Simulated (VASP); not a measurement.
# Zn in VASP: further runs

The runs below take Zn through single point, with PBE.

Everything below comes from runs of VASP 6.6.1. Logs are shortened: lines on timing, memory, paths and dates and some standing lists are left out, and cuts for length are marked.

### Step 1. The cell of the first run

Symmetry: Fd-3m, No. 227, cubic system. Conventional cell: a = 5.818 Å, b = 5.818 Å, c = 5.818 Å, α = 90.00°, β = 90.00°, γ = 90.00°. Zn (site symmetry -43m) has 4 Zn at 2.52 Å within 3.3 Å.

### Step 2. Single point, PBE

INCAR

```
  PREC = Accurate
  ENCUT = 520
  EDIFF = 1E-6
  ISMEAR = -1
  SIGMA = 0.05
  LREAL = F
  LASPH = T
  NELM = 60
  ALGO = Normal
  ISIF = 2
  LWAVE = F
  LCHARG = T
  GGA = PE
  LELF = T
  LVHAR = T
  NBANDS = 19
```

KPOINTS

```
regular mesh
0
Gamma
  11 11 11
```

POSCAR

```
Zn
1.0
    0.0000000000      2.9088992051      2.9088992051
    2.9088992051      0.0000000000      2.9088992051
    2.9088992051      2.9088992051      0.0000000000
Zn
2
Direct
    0.0000000000      0.0000000000      0.0000000000
    0.2500000000      0.2500000000      0.2500000000
```

Potentials or basis: VASP PAW PBE potentials, release 64 (Zn).

The run is started by

```
cat potpaw_PBE.64/Zn/POTCAR > POTCAR
mpirun -np 1 vasp_std > vasp.out
```

OUTCAR:

```text
PREC = Accurate
   ENCUT = 520
   EDIFF = 1E-6
   ISMEAR = -1
   LREAL = F
   LASPH = T
   NELM = 60
   ISIF = 2
   GGA = PE

 ion  position               nearest neighbor table
   1  0.000  0.000  0.000-   2 2.52   2 2.52   2 2.52   2 2.52
   2  0.250  0.250  0.250-   1 2.52   1 2.52   1 2.52   1 2.52

  LATTYP: Found a face centered cubic cell.
 ALAT       =     5.8177984102

  Lattice vectors:

 A1 = (   0.0000000000,   2.9088992051,   2.9088992051)
 A2 = (   2.9088992051,   0.0000000000,   2.9088992051)
 A3 = (   2.9088992051,   2.9088992051,   0.0000000000)

Analysis of symmetry for initial positions (statically):
=====================================================================
 Subroutine PRICEL returns:
 Original cell was already a primitive cell.

 Routine SETGRP: Setting up the symmetry group for a
 face centered cubic supercell.

 Subroutine GETGRP returns: Found 48 space group operations
 (whereof 24 operations were pure point group operations)
 out of a pool of 48 trial point group operations.

The static configuration has the point symmetry T_d .
 The point group associated with its full space group is O_h .

Analysis of symmetry for dynamics (positions and initial velocities):
=====================================================================
 Subroutine PRICEL returns:
 Original cell was already a primitive cell.

 Routine SETGRP: Setting up the symmetry group for a
 face centered cubic supercell.

 Subroutine GETGRP returns: Found 48 space group operations
 (whereof 24 operations were pure point group operations)
 out of a pool of 48 trial point group operations.

The dynamic configuration has the point symmetry T_d .
 The point group associated with its full space group is O_h .

 Subroutine INISYM returns: Found 48 space group operations
 (whereof 24 operations are pure point group operations),
 and found     1 'primitive' translations

----------------------------------------------------------------------------------------

                                     Primitive cell

  volume of cell :      49.2284

  direct lattice vectors                    reciprocal lattice vectors
     0.000000000  2.908899205  2.908899205    -0.171886327  0.171886327  0.171886327
     2.908899205  0.000000000  2.908899205     0.171886327 -0.171886327  0.171886327
     2.908899205  2.908899205  0.000000000     0.171886327  0.171886327 -0.171886327

  length of vectors
     4.113804707  4.113804707  4.113804707     0.297715852  0.297715852  0.297715852

  position of ions in fractional coordinates (direct lattice)
     0.000000000  0.000000000  0.000000000
     0.250000000  0.250000000  0.250000000

  ion indices of the primitive-cell ions
   primitive index   ion index
                 1           1
                 2           2

----------------------------------------------------------------------------------------

 KPOINTS: regular mesh

Automatic generation of k-mesh.
 Grid dimensions read from file:
 generate k-points for:   11   11   11

 Generating k-lattice:

  Cartesian coordinates                     Fractional coordinates (reciprocal lattice)
    -0.015626030  0.015626030  0.015626030     0.090909091  0.000000000  0.000000000
     0.015626030 -0.015626030  0.015626030     0.000000000  0.090909091  0.000000000
     0.015626030  0.015626030 -0.015626030     0.000000000  0.000000000  0.090909091

  Length of vectors
     0.027065077  0.027065077  0.027065077

  Shift w.r.t. Gamma in fractional coordinates (k-lattice)
     0.000000000  0.000000000  0.000000000

 Subroutine IBZKPT returns following result:
 ===========================================

 Found     56 irreducible k-points:

 Following reciprocal coordinates:
            Coordinates               Weight
  0.000000  0.000000  0.000000      1.000000
  0.090909  0.000000  0.000000      8.000000
  0.181818  0.000000  0.000000      8.000000
  0.272727  0.000000  0.000000      8.000000
  0.363636  0.000000  0.000000      8.000000
  0.454545  0.000000  0.000000      8.000000
[... 16 lines left out ...]
 -0.272727  0.181818  0.000000     24.000000
 -0.181818  0.181818  0.000000     12.000000
 [... further k-points ...]
   k-points           NKPTS =     56   k-points in BZ     NKDIM =     56   number of bands    NBANDS=     19
   number of dos      NEDOS =    301   number of ions     NIONS =      2
   total plane-waves  NPLWV =  32768
   dimension x,y,z NGX =    32 NGY =   32 NGZ =   32
   dimension x,y,z NGXF=    64 NGYF=   64 NGZF=   64
   ions per type =               2
   NGX,Y,Z   is equivalent  to a cutoff of  12.93, 12.93, 12.93 a.u.
   NGXF,Y,Z  is equivalent  to a cutoff of  25.86, 25.86, 25.86 a.u.
 SYSTEM =  unknown system
   PREC   = accura    normal or accurate (medium, high low for compatibility)
   ISTART =      0    job   : 0-new  1-cont  2-samecut
   ICHARG =      2    charge: 1-file 2-atom 10-const
   ISPIN  =      1    spin polarized calculation?
   LNONCOLLINEAR =      F non collinear calculations
   LSORBIT =      F    spin-orbit coupling
   LASPH  =      T    aspherical Exc in radial PAW
   ENCUT  =  520.0 eV  38.22 Ry    6.18 a.u.   7.65  7.65  7.65*2*pi/ulx,y,z
   NELM   =     60;   NELMIN=  2; NELMDL= -5     # of ELM steps
   EDIFF  = 0.1E-05   stopping-criterion for ELM
   LREAL  =      F    real-space projection
   EDIFFG = 0.1E-04   stopping-criterion for IOM
   NSW    =      0    number of steps for IOM
   IBRION =     -1    ionic relax: 0-MD 1-quasi-New 2-CG
   NFREE  =      0    steps in history (QN), initial steepest desc. (CG)
   ISIF   =      2    stress and relaxation
   ISYM   =      2    0-nonsym 1-usesym 2-fastsym
   POTIM  = 0.5000    time-step for ionic-motion
   TEBEG  =    0.0;   TEEND  =   0.0 temperature during run
   PSTRESS=    0.0 pullay stress
   NELECT =      24.0000    total number of electrons
   NUPDOWN=      -1.0000    fix difference up-down
   EMIN   =  10.00;   EMAX   =-10.00  energy-range for DOS
   EFERMI =   0.00;   METHOD = LEGACY
   ISMEAR =    -1;   SIGMA  =   0.05  broadening in eV -4-tet -1-fermi 0-gaus
   EFERMI_NEDOS =   21; number of points for ismear=-14 and -15
   IALGO  =     38    algorithm
   IMIX   =      4    mixing-type and parameters
     AMIX     =   0.40;   BMIX     =  1.00
     AMIX_MAG =   1.60;   BMIX_MAG =  1.00
  volume/ion in A,a.u.               =      24.61       166.10
  Fermi-wavevector in a.u.,A,eV,Ry     =   1.288467  2.434849 22.587668  1.660147
  Thomas-Fermi vector in A             =   2.420419
   LORBIT       =      0    0 simple, 1 ext, 2 COOP (PROOUT), +10 PAW based schemes
   GGA     = PE    functional components
   LHFCALC =     F    Hartree Fock is set to
   AEXX    =    0.0000 exact exchange contribution
   IVDW    =     0    specifies the selected vdW correction
   LEPSILON=     F    determine dielectric tensor
   LRPA    =     F    only Hartree local field effects (RPA)
 non-spin polarized calculation
  energy-cutoff  :      520.00
  volume of cell :       49.23
 maximum number of plane-waves:      1363
   NGX = 15   NGY = 15   NGZ = 15

 number of electron      24.0000012 magnetization

 Free energy of the ion-electron system (eV)
  ---------------------------------------------------
  ext. energy  EPLUGINS =         0.00000000
  ---------------------------------------------------
  free energy    TOTEN  =        -1.28457752 eV

  energy without entropy =       -1.27772677  energy(sigma->0) =       -1.28115214

 E-fermi :   0.3050     XC(G=0):  -8.9593

 val. band max:        0.2863969813   @ k =  -0.3636   0.4545   0.1818
 cond. band min:       0.3433855323   @ k =   0.2727   0.0000   0.0000
 fundamental gap:      0.0569885510
 Fermi energy:         0.3049994302

 k-point     1 :       0.0000    0.0000    0.0000
  band No.  band energies     occupation
      1      -7.2529      2.00000
      2      -7.2409      2.00000
      3      -7.2409      2.00000
      4      -7.2409      2.00000
      5      -7.2008      2.00000
      6      -7.2008      2.00000
[... 11 lines left out ...]
     18       7.3491      0.00000
     19       9.2579      0.00000

 k-point     2 :       0.0909    0.0000    0.0000
  band No.  band energies     occupation
      1      -7.2634      2.00000
      2      -7.2634      2.00000
      3      -7.2408      2.00000
      4      -7.1699      2.00000
      5      -7.1699      2.00000
      6      -7.1697      2.00000
[... 11 lines left out ...]
     18       8.3599      0.00000
     19       9.9965      0.00000

 k-point     3 :       0.1818    0.0000    0.0000
  band No.  band energies     occupation
      1      -7.2843      2.00000
      2      -7.2843      2.00000
      3      -7.2390      2.00000
      4      -7.1288      2.00000
      5      -7.1288      2.00000
      6      -7.0011      2.00000
[... 11 lines left out ...]
     18       9.6490      0.00000
     19      10.6544      0.00000

 k-point     4 :       0.2727    0.0000    0.0000
  band No.  band energies     occupation
      1      -7.2897      2.00000
      2      -7.2897      2.00000
      3      -7.2343      2.00000
      4      -7.1039      2.00000
      5      -7.1039      2.00000
      6      -6.9355      2.00000
[... 11 lines left out ...]
     18       9.9205      0.00000
     19      11.1567      0.00000

 k-point     5 :       0.3636    0.0000    0.0000
  band No.  band energies     occupation
      1      -7.2824      2.00000
      2      -7.2824      2.00000
      3      -7.2265      2.00000
      4      -7.1011      2.00000
      5      -7.1011      2.00000
      6      -6.9451      2.00000
[... 11 lines left out ...]
     18       9.4230      0.00000
     19      12.6298      0.00000
[... 334 lines left out ...]
      2      -7.2870      2.00000
      3      -7.1969      2.00000
      4      -7.0416      2.00000
      5      -7.0241      2.00000
      6      -6.9743      2.00000
[... 11 lines left out ...]
     18      10.8572      0.00000
     19      12.2398      0.00000

 k-point    22 :      -0.3636    0.1818    0.0000
  band No.  band energies     occupation
      1      -7.3275      2.00000
      2      -7.3074      2.00000
      3      -7.1754      2.00000
      4      -7.0855      2.00000
      5      -7.0023      2.00000
      6      -6.9598      2.00000
[... 11 lines left out ...]
     18      11.4796      0.00000
     19      12.1848      0.00000

 k-point    23 :      -0.2727    0.1818    0.0000
  band No.  band energies     occupation
      1      -7.3231      2.00000
      2      -7.3081      2.00000
      3      -7.1822      2.00000
      4      -7.1133      2.00000
      5      -7.0014      2.00000
      6      -6.9378      2.00000
[... 11 lines left out ...]
     18      10.1101      0.00000
     19      10.8565      0.00000

 k-point    24 :      -0.1818    0.1818    0.0000
  band No.  band energies     occupation
      1      -7.3262      2.00000
      2      -7.2831      2.00000
      3      -7.2148      2.00000
      4      -7.1212      2.00000
      5      -7.0338      2.00000
      6      -6.9265      2.00000
[... 11 lines left out ...]
     18       9.0045      0.00000
     19      10.2931      0.00000

 [... further k-points ...]
[... 5 lines left out ...]
  --------------------------------------------------------------------------------------
  -------------------------------------------------------------------------------------
  Total        0.0405824      0.0405824      0.0405824      0.0000000      0.0000000      0.0000000
  in kB        1.3207845      1.3207845      1.3207845      0.0000000      0.0000000      0.0000000
  external PRESSURE =       1.3207845 kB  Pullay stress =       0.0000000 kB

 VOLUME and BASIS-vectors are now :
 -----------------------------------------------------------------------------
  energy-cutoff  :      520.00
  volume of cell :       49.23
      direct lattice vectors                 reciprocal lattice vectors
     0.000000000  2.908899205  2.908899205    -0.171886327  0.171886327  0.171886327
     2.908899205  0.000000000  2.908899205     0.171886327 -0.171886327  0.171886327
     2.908899205  2.908899205  0.000000000     0.171886327  0.171886327 -0.171886327

 POSITION                                       TOTAL-FORCE (eV/Angst)
 -----------------------------------------------------------------------------------
      0.00000      0.00000      0.00000        -0.000000     -0.000000     -0.000000
      1.45445      1.45445      1.45445         0.000000      0.000000      0.000000
 -----------------------------------------------------------------------------------
    total drift:                               -0.000000      0.000000      0.000000

  FREE ENERGIE OF THE ION-ELECTRON SYSTEM (eV)
  ---------------------------------------------------
  free  energy   TOTEN  =        -1.2845775167 eV

  energy  without entropy=       -1.2777267680  energy(sigma->0) =       -1.28115214
```

It took 18 s on 1 thread of Intel Xeon 6975P-C, shared host; peak memory 0.19 GiB.

Results:

```yaml
Free_energy: -1.2846 eV
Pressure: 0.1 GPa
Band_gap_on_the_k_mesh: zero (band 12 reaches 5.49 eV, above the bottom of band 13 at -0.35 eV)
```

[end of part 1 of 3]
